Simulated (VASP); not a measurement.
# YB (P6_3/mmc) in VASP: a series of runs, part 2 of 2

VASP 6.6.1. The steps go on from the part before.

## Step 3: Relaxation of cell and atoms, PBE

The input, INCAR:

```
  PREC = Accurate
  ENCUT = 500
  EDIFF = 1E-7
  ISMEAR = 0
  SIGMA = 0.1
  LREAL = False
  LASPH = True
  NELM = 120
  ALGO = Normal
  ISIF = 3
  LWAVE = False
  LCHARG = False
  GGA = PE
  IBRION = 2
  NSW = 90
  EDIFFG = -0.04
  GGA_COMPAT = False
  NELMIN = 4
```

The input, KPOINTS:

```
Automatic mesh
0
Gamma
  6 6 2
```

The input, POSCAR:

```
YB
1.0
    3.3773422986      0.0000000000      0.0000000000
   -1.6886711493      2.9248642278      0.0000000000
    0.0000000000      0.0000000000      8.9845155958
Y B
2 2
Direct
    0.3333333333      0.6666666667      0.2500000000
    0.6666666667      0.3333333333      0.7500000000
    0.3333333333      0.6666666667      0.7500000000
    0.6666666667      0.3333333333      0.2500000000
```

Potentials or basis: VASP PAW PBE potentials, release 64 (Y_sv, B).

The run is started by

```console
$ cat potpaw_PBE.64/Y_sv/POTCAR potpaw_PBE.64/B/POTCAR > POTCAR
$ mpirun -np 1 vasp_std > vasp.out
```

OUTCAR:

```text
PREC = Accurate
   ENCUT = 500
   EDIFF = 1E-7
   ISMEAR = 0
   LREAL = False
   LASPH = True
   NELM = 120
   ISIF = 3
   GGA = PE
   IBRION = 2
   NSW = 90
   EDIFFG = -0.04
   NELMIN = 4

 ion  position               nearest neighbor table
   1  0.333  0.667  0.250-   4 1.95   4 1.95   4 1.95
   2  0.667  0.333  0.750-   3 1.95   3 1.95   3 1.95
   3  0.333  0.667  0.750-   2 1.95   2 1.95   2 1.95
   4  0.667  0.333  0.250-   1 1.95   1 1.95   1 1.95

  LATTYP: Found a hexagonal cell.
 ALAT       =     3.3773422986
 C/A-ratio  =     2.6602324554

  Lattice vectors:

 A1 = (   3.3773422986,   0.0000000000,   0.0000000000)
 A2 = (  -1.6886711493,   2.9248642278,   0.0000000000)
 A3 = (   0.0000000000,   0.0000000000,   8.9845155958)

Analysis of symmetry for initial positions (statically):
=====================================================================
 Subroutine PRICEL returns:
 Original cell was already a primitive cell.

 Routine SETGRP: Setting up the symmetry group for a
 hexagonal supercell.

 Subroutine GETGRP returns: Found 24 space group operations
 (whereof 12 operations were pure point group operations)
 out of a pool of 24 trial point group operations.
[... 151 lines left out ...]

 number of electron      28.0000000 magnetization

 Free energy of the ion-electron system (eV)
  ---------------------------------------------------
  ext. energy  EPLUGINS =         0.00000000
  ---------------------------------------------------
  free energy    TOTEN  =       -14.51422944 eV

  energy without entropy =      -14.51012206  energy(sigma->0) =      -14.51217575

------------------------ aborting loop because EDIFF is reached ----------------------------------------

  FORCE on cell =-STRESS in cart. coord.  units (eV):
  Direction    XX          YY          ZZ          XY          YZ          ZX
  --------------------------------------------------------------------------------------
  -------------------------------------------------------------------------------------
  Total       34.5047137     34.5047137     -2.3959263      0.0000000     -0.0000000      0.0000000
  in kB      622.8931485    622.8931484    -43.2522382      0.0000000     -0.0000000      0.0000000
  external PRESSURE =     400.8446863 kB  Pullay stress =       0.0000000 kB
[... 688 lines left out ...]
      5     -18.4622      2.00000
      6     -18.4622      2.00000
[... 10 lines left out ...]
     17       5.4144      0.00000
     18       5.4144      0.00000

[... ionic steps 4 to 16 ...]

--------------------------------------- Ionic step       17  -------------------------------------------

 number of electron      28.0000001 magnetization

------------------------ aborting loop because EDIFF is reached ----------------------------------------
[... 71 lines left out ...]
--------------------------------------- Ionic step       19  -------------------------------------------

 number of electron      28.0000001 magnetization

 Free energy of the ion-electron system (eV)
  ---------------------------------------------------
  ext. energy  EPLUGINS =         0.00000000
  ---------------------------------------------------
  free energy    TOTEN  =       -23.82766482 eV

  energy without entropy =      -23.80273654  energy(sigma->0) =      -23.81520068

 E-fermi :   1.7349     XC(G=0):  -9.2055

 val. band max:        1.6495006761   @ k =   0.3333   0.1667   0.5000
 cond. band min:       1.7362966720   @ k =   0.3333   0.3333   0.5000
 fundamental gap:      0.0867959959
 Fermi energy:         1.7349394682
[... 323 lines left out ...]
  FREE ENERGIE OF THE ION-ELECTRON SYSTEM (eV)
  ---------------------------------------------------
  free  energy   TOTEN  =       -23.8276648169 eV

  energy  without entropy=      -23.8027365373  energy(sigma->0) =      -23.81520068

 reached required accuracy - stopping structural energy minimisation
```

OSZICAR:

```text
N       E                     dE             d eps       ncg     rms          rms(c)
DAV:   1     0.146283139697E+03    0.14628E+03   -0.13899E+04   512   0.139E+03
DAV:   2    -0.844001262822E+01   -0.15472E+03   -0.15101E+03   670   0.316E+02
DAV:   3    -0.203295039104E+02   -0.11889E+02   -0.11343E+02   930   0.563E+01
[... 268 lines left out ...]
DAV:   7    -0.238276651823E+02    0.35530E-05   -0.81506E-05   854   0.454E-02    0.146E-02
DAV:   8    -0.238276651585E+02    0.23831E-07   -0.49780E-06   554   0.127E-02    0.159E-02
DAV:   9    -0.238276649456E+02    0.21283E-06   -0.79065E-07   720   0.471E-03    0.504E-03
DAV:  10    -0.238276648393E+02    0.10632E-06   -0.80673E-08   264   0.210E-03    0.117E-03
DAV:  11    -0.238276648169E+02    0.22374E-07   -0.50071E-08   252   0.125E-03
  19 F= -.23827665E+02 E0= -.23815201E+02  d E =-.357367E-02
```

It took 13 min on 1 thread of Intel Xeon (Emerald Rapids), shared host; peak memory 0.25 GiB.

Results:

- Free energy: -23.8277 eV
- Relaxed volume: 22.48 Å³/atom
- Relaxed cell: a = 4.635 Å, b = 4.635 Å, c = 4.834 Å, α = 90.00°, β = 90.00°, γ = 120.00°
- Space group after relaxing (to 0.1 Å): P6_3/mmc (No. 194)
- Energy gained by relaxing: 2328.4 meV/atom
- Ionic steps: 19
- Pressure after relaxing: 0.1 GPa
- Band gap on the k mesh: zero (bands 14 and 15 overlap by 1.79 eV)

The path:
```tsv
step	energy change (eV)	largest force (eV/Å)	pressure (GPa)	volume (Å³)
1	0.0000	0.0000	40.08	88.75
2	-4.5299	0.0000	-9.13	172.85
3	-6.3648	0.0000	-2.18	132.26
4	-6.3643	0.0000	-1.81	131.31
5	-6.6240	0.0000	-2.18	125.06
6	-7.5337	0.0000	-2.86	108.98
7	-8.6653	0.0000	12.90	75.99
8	-8.7955	0.0000	-0.32	90.51
9	-9.0052	0.0000	4.23	83.78
10	-9.1279	0.0000	2.88	85.76
11	-9.1304	0.0000	2.75	85.97
12	-9.1378	0.0000	2.31	86.37
13	-9.2427	0.0000	1.06	87.06
14	-9.2185	0.0000	3.22	88.05
15	-9.3004	0.0000	1.65	87.57
16	-9.3006	0.0000	1.79	87.64
17	-9.2939	0.0000	-1.28	91.15
18	-9.3099	0.0000	0.40	89.13
19	-9.3134	0.0000	0.06	89.92
```

Final structure:
```xyz
4
Lattice="4.6346 0.0000 0.0000 -2.3173 4.0137 0.0000 0.0000 0.0000 4.8339" Properties=species:S:1:pos:R:3 pbc="T T T"
Y     0.0000    2.6758    1.2085
Y     2.3173    1.3379    3.6255
B     0.0000    2.6758    3.6255
B     2.3173    1.3379    1.2085
```

Caveat: a cell axis changed by over 15 % at a fixed basis, so the end point is rough.

The gap in the log of VASP goes by the Fermi energy; the results here count the filled bands.